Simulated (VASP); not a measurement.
Set up this calculation in VASP 6.6.1, as the native input.

| Quantity | Value |
| --- | --- |
| Task | single point |
| Functional | PBE |
| Potentials or basis | VASP PAW PBE potentials, release 64 (Zn, B, F) |
| Cutoff | 600 eV |
| k mesh | 4 × 4 × 4 |
| Occupations | gaussian, width 0.15 eV |
| Spin | no spin polarisation |
| Dipole correction | no |
| Further INCAR settings | ALGO = Normal; EDIFF = 1e-06; NBANDS = 44 |

The structure of Zn2BF lies in POSCAR:

```
Zn2BF
1.0
   -2.1362983448      2.1362983448      5.7188152737
    2.1362983448     -2.1362983448      5.7188152737
    2.1362983448      2.1362983448     -5.7188152737
Zn B F
4 2 2
Direct
    0.9439984300      0.4439984300      0.5000000000
    0.5560015700      0.0560015700      0.5000000000
    0.1939984300      0.1939984300      0.0000000000
    0.8060015700      0.8060015700      0.0000000000
    0.0000000000      0.0000000000      0.0000000000
    0.7500000000      0.2500000000      0.5000000000
    0.5000000000      0.5000000000      0.0000000000
    0.2500000000      0.7500000000      0.5000000000
```

These files were run (other wordings do the same):

INCAR

```
PREC = Accurate
ENCUT = 600
EDIFF = 1E-6
ISMEAR = 0
SIGMA = 0.15
LREAL = F
LASPH = T
NELM = 120
ALGO = Normal
ISIF = 2
LWAVE = F
LCHARG = F
GGA = PE
NBANDS = 44
GGA_COMPAT = F
```

KPOINTS

```
Automatic mesh
0
Gamma
  4 4 4
```

Potentials or basis: VASP PAW PBE potentials, release 64 (Zn, B, F).

Command:

```sh
$ cat potpaw_PBE.64/Zn/POTCAR potpaw_PBE.64/B/POTCAR potpaw_PBE.64/F/POTCAR > POTCAR
$ mpirun -np 1 vasp_std > vasp.out
```

Results of the run:

```yaml
Pressure: 0.3 GPa
Largest_force: 0.010 eV/Å
Band_gap_on_the_k_mesh: zero (bands 34 and 35 overlap by 0.73 eV)
```

Caveat: the k points lie up to 0.39 Å⁻¹ apart, too coarse for converged energies and pressures of a metal.

It took 2.1 min on 1 thread of Intel Xeon 8481C, on a shared host, peak memory 0.39 GiB.
